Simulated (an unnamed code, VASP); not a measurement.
**Mg4H in VASP and in the unnamed code**

INCAR

```
PREC     = Accurate       # precision mode
ENCUT    = 840            # plane-wave cutoff, eV
EDIFF    = 1E-7           # SCF threshold, eV
ISMEAR   = 0              # smearing method
SIGMA    = 0.1            # smearing width, eV
LREAL    = F              # projectors in reciprocal space
LASPH    = T              # aspherical terms in the spheres
NELM     = 120            # most SCF steps
ALGO     = Normal         # electronic algorithm
ISIF     = 3              # what is computed and relaxed
LWAVE    = F              # write WAVECAR
LCHARG   = F              # write CHGCAR
GGA      = PE             # functional
IBRION   = 2              # ionic algorithm
NSW      = 90             # ionic steps
EDIFFG   = -0.04          # ionic threshold
GGA_COMPAT= F            
NELMIN   = 4
```

The input KPOINTS:

```
Automatic mesh
0
Gamma
  6 6 4
```

File POSCAR:

```
Mg4H
1.0
    2.2215647800     -2.7560247000      0.0000000000
    2.2215647800      2.7560247000      0.0000000000
    0.0000000000      0.0000000000      5.4608026800
Mg H
4 1
Direct
    0.0000000000      0.0000000000      0.7073582900
    0.0000000000      0.0000000000      0.2926417100
    0.7162022600      0.7162022600      0.0000000000
    0.2837977400      0.2837977400      0.0000000000
    0.5000000000      0.5000000000      0.5000000000
```

Input for the unnamed code:

```yaml
crystal:
  lattice:
    - [2.22156478, -2.7560247, 0.0]
    - [2.22156478, 2.7560247, 0.0]
    - [0.0, 0.0, 5.46080268]
  atoms:
    - { symbol: Mg, position: [0.0, 0.0, 0.70735829] }
    - { symbol: Mg, position: [0.0, 0.0, 0.29264171] }
    - { symbol: Mg, position: [0.71620226, 0.71620226, 0.0] }
    - { symbol: Mg, position: [0.28379774, 0.28379774, 0.0] }
    - { symbol: H, position: [0.5, 0.5, 0.5] }
basis:
  ecutwfc: 420
kpoints:
  mp_grid: { grid: [6, 6, 4] }
hamiltonian:
  xc: pbe
scf:
  occupations: { method: gaussian, width: 0.1 }
  lower_state_search: "off"
output:
  forces: true
  stress: true
  eigenvalues: true
relax:
  adjacent_minimum: "off"
  f_tol: 0.04
  max_steps: 70
  cell: { stress_tol: 0.4 }
```

Alike in both runs: task relaxation of cell and atoms; functional PBE; k mesh 6 × 6 × 4; occupations gaussian, width 0.1 eV; no spin polarisation.

```csv
,VASP,unnamed code
version,VASP 6.6.1,unnamed code
potentials or method,"VASP PAW PBE potentials, release 64 (Mg_sv, H)","scalar-relativistic, plane waves, PAW"
plane-wave cutoff (eV),840,420
valence electrons in the cell,41,41
```

|  | VASP | unnamed code | unnamed code less VASP |
| --- | --- | --- | --- |
| gap on the k mesh at the Fermi level, each at its own relaxed structure (eV) | none | none | - |
| relaxed volume (Å³/atom) | 22.52 | 24.89 | +2.372 |
| relaxed length of the cell vector where the two differ most in proportion (Å) | 7.580 | 8.344 | +0.7637 |

A gap of «none» marks a metal or a gap that the smearing closes. One of these differences is far larger than is usual between the two programs; its cause wasn't traced.

Noted on VASP's run: the volume moved by over 15 %.

Time and hardware:

|  | VASP | unnamed code |
| --- | --- | --- |
| wall time | not given | 65 s |
| run on | 1 core | 1 thread |
| processor | Intel Xeon Platinum 8259CL (Skylake/Cascade Lake) | Arm Neoverse V2 |
| launch command | `mpirun -np 1 vasp_std > vasp.out` | `dft run input.yaml --threads 1 --pin off --max-ram 2560MiB --backend cpu --events-out ev --progress --plain --runs-dir out` |

Each run was timed once on a shared host, so it is rough. The unnamed code's time covers its whole relaxation, of 18 steps. The unnamed code was a development build. These times show the scale of the cost.
